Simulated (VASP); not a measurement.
Write the native input for VASP 6.6.1 that does the following.

| Property | Result |
| --- | --- |
| Task | single point |
| Functional | PBE |
| Dispersion | D3(BJ) |
| Potentials or basis | VASP PAW PBE potentials, release 64 (O, H, Ag, F) |
| Cutoff | 520 eV |
| k mesh | 1 × 1 × 1 |
| Occupations | fermi-dirac, width 0.05 eV |
| Spin | no spin polarisation |
| Dipole correction | no |
| Further INCAR settings | ALGO = Normal; EDIFF = 1e-06; NBANDS = 60 |

The structure of AgH16O8F lies in POSCAR:

```
AgH16O8F
1.0
    6.7853200000      0.0000000000      0.0000000000
    0.0000000000      6.7853200000      0.0000000000
    0.0000000000      0.0000000000      6.7853200000
O H Ag F
8 16 1 1
Direct
    0.3926712373      0.7405840845      0.1758207424
    0.8915865427      0.2807236799      0.4530663255
    0.8101902342      0.8387224184      0.6254826596
    0.4845902625      0.1326098106      0.4572518319
    0.5970683770      1.0140715545     -0.0233150389
    0.2310723739      0.4875525399      0.6420330950
    0.1891730972      0.0913147796      0.2417719430
    0.6118797640      0.4392718398      0.8242647362
    0.3065588653      0.7029587403      0.0661280529
    0.4204223235      0.6276048882      0.2526041513
    1.0007339374      0.3326151162      0.5248683924
    0.9411641603      0.1905879163      0.3578460559
    0.9385998007      0.8315746347      0.6937771542
    0.8232773104      0.9698142460      0.5551985757
    0.5971273278      0.2161725608      0.4588435033
    0.3850223718      0.1567354229      0.3571975972
    0.5375133376      0.9138699428      0.0656269712
    0.6872188784      0.9324247051     -0.1026038566
    0.3663791833      0.4499271958      0.6844481911
    0.2015085508      0.6158884179      0.7152941939
    0.2049129592      0.1534047031      0.1165015062
    0.1872277210     -0.0505208303      0.2095995473
    0.6967099562      0.5346247487      0.7591241091
    0.6774035712      0.3167131395      0.8362906982
    0.3506982722      0.0060719318      0.7138793749
    0.1469790666      0.8071100552      0.8571150661
```

These files were run (other wordings do the same):

INCAR

```
ALGO     = Normal         # electronic algorithm
EDIFF    = 1E-6           # SCF threshold, eV
ENCUT    = 520            # plane-wave cutoff, eV
GGA      = PE             # functional
GGA_COMPAT= False        
ISIF     = 2              # what is computed and relaxed
ISMEAR   = -1             # smearing method
IVDW     = 12             # dispersion correction
LASPH    = True           # aspherical terms in the spheres
LCHARG   = False          # write CHGCAR
LREAL    = False          # projectors in reciprocal space
LWAVE    = False          # write WAVECAR
NBANDS   = 60             # bands
NELM     = 120            # most SCF steps
PREC     = Accurate       # precision mode
SIGMA    = 0.05           # smearing width, eV
```

KPOINTS

```
k-points
0
Gamma
  1 1 1
```

Potentials or basis: VASP PAW PBE potentials, release 64 (O, H, Ag, F).

Command:

```sh
$ cat potpaw_PBE.64/O/POTCAR potpaw_PBE.64/H/POTCAR potpaw_PBE.64/Ag/POTCAR potpaw_PBE.64/F/POTCAR > POTCAR
$ mpirun -np 1 vasp_gam > vasp.out
```

It gave:

```
Pressure                   : 0.7 GPa
Largest force              : 2.266 eV/Å
Dispersion energy per atom : -0.040 eV
```

Caveat: the k points lie up to 0.93 Å⁻¹ apart, too coarse for converged energies, forces and pressures.

Run time: 24 s on 1 thread of AMD EPYC 7R13 Processor (Zen 3), with other jobs on the host, peak memory 0.3 GiB.
